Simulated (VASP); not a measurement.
A run of VASP 6.6.1 is set up as follows.

INCAR

```
ALGO = Normal
DIPOL = 0.5 0.5 0.500
EDIFF = 1E-6
ENCUT = 400
GGA = PE
GGA_COMPAT = F
IDIPOL = 3
ISIF = 2
ISMEAR = 0
IVDW = 12
LASPH = T
LCHARG = T
LDIPOL = T
LELF = T
LREAL = F
LVACPOTAV = T
LVHAR = T
LWAVE = F
NBANDS = 18
NELM = 120
NELMDL = -8
PREC = Accurate
SIGMA = 0.02
```

Contents of KPOINTS:

```
k-points
0
Gamma
  9 9 1
```

Contents of POSCAR:

```
PtS2
1.0
    3.4700000000      0.0000000000      0.0000000000
   -1.7350000000      3.0051081511      0.0000000000
    0.0000000000      0.0000000000     32.0000000000
Pt S
1 2
Direct
    0.0000000000      0.0000000000      0.5000000000
    0.3333333333      0.6666666667      0.5418437500
    0.6666666667      0.3333333333      0.4581562500
```

Potentials or basis: VASP PAW PBE potentials, release 64 (Pt, S).

Command:

```console
$ cat potpaw_PBE.64/Pt/POTCAR potpaw_PBE.64/S/POTCAR > POTCAR
$ mpirun -np 1 vasp_std > vasp.out
```

**Question.** Predict the largest force.

**Answer.** 0.751 eV/Å.

**Question.** What does it give for the band gap on the k mesh?

**Answer.** 1.68 eV (least direct gap 1.81 eV).

**Question.** Predict the dispersion energy per atom.

**Answer.** -0.283 eV.

Forces on the atoms (eV/Å):
```
Pt   0.000  0.000  0.000
S    0.000  0.000 -0.751
S    0.000  0.000  0.751
```

Caveat: spin-orbit coupling is left out, which moves the levels of the heavy elements.

The PBE+D3(BJ) single point behind this (3 atoms in its input) took 3.1 min on one MPI rank of Intel Xeon (Emerald Rapids). The host was shared with other jobs.
